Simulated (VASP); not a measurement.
A run of VASP 6.6.1 is set up as follows.

File POSCAR:

```
SiC
1.0
    3.2020000000      0.0000000000      0.0000000000
   -1.6010000000      2.7730133429      0.0000000000
    0.0000000000      0.0000000000     28.0000000000
C Si
1 1
Direct
    0.3333333333      0.6666666667      0.5101964286
    0.6666666667      0.3333333333      0.4898035714
```

INCAR.step1

```
SYSTEM = SiC
ALGO = Normal
DIPOL = 0.5 0.5 0.500
EDIFF = 1E-5
ENCUT = 580
GGA = PE
GGA_COMPAT = .False.
IDIPOL = 3
ISMEAR = 0
LASPH = .True.
LCHARG = .False.
LDIPOL = .True.
LREAL = .False.
LWAVE = .True.
NBANDS = 11
NELM = 120
NELMDL = -8
PREC = Accurate
SIGMA = 0.02
```

File INCAR.step2:

```
SYSTEM = SiC
ALGO = Normal
DIPOL = 0.5 0.5 0.500
EDIFF = 1E-6
ENCUT = 580
GGA_COMPAT = .False.
IDIPOL = 3
ISIF = 2
ISMEAR = 0
ISTART = 1
LASPH = .True.
LCHARG = .False.
LDIPOL = .True.
LMIXTAU = .True.
LREAL = .False.
LWAVE = .False.
METAGGA = R2SCAN
NBANDS = 11
NELM = 120
PREC = Accurate
SIGMA = 0.02
```

Contents of KPOINTS:

```
k-points
0
Gamma
  9 9 1
  0 0 0
```

Potentials or basis: VASP PAW PBE potentials, release 64 (C, Si).

Launch:

```bash
$ cat potpaw_PBE.64/C/POTCAR potpaw_PBE.64/Si/POTCAR > POTCAR
$ cp INCAR.step1 INCAR
$ mpirun -np 1 vasp_std > vasp.out
$ cp INCAR.step2 INCAR
$ mpirun -np 1 vasp_std > vasp.out
```

**Question.** What does it give for the band gap on the k mesh?

**Answer.** 1.38 eV.

**Question.** Estimate the largest force.

**Answer.** 3.734 eV/Å.

Forces in eV/Å, atoms in the order of the input:
```
C    0.000  0.000 -3.734
Si   0.000  0.000  3.734
```

Caveat: the PAW data sets were made with another functional, which shifts forces and pressure a little.

Time and hardware: the r2SCAN single point behind this (2 atoms in its input) took 2.5 min (wall time) on one MPI rank of Intel Xeon 6975P-C (Granite Rapids). The host was shared, so the time is rough.
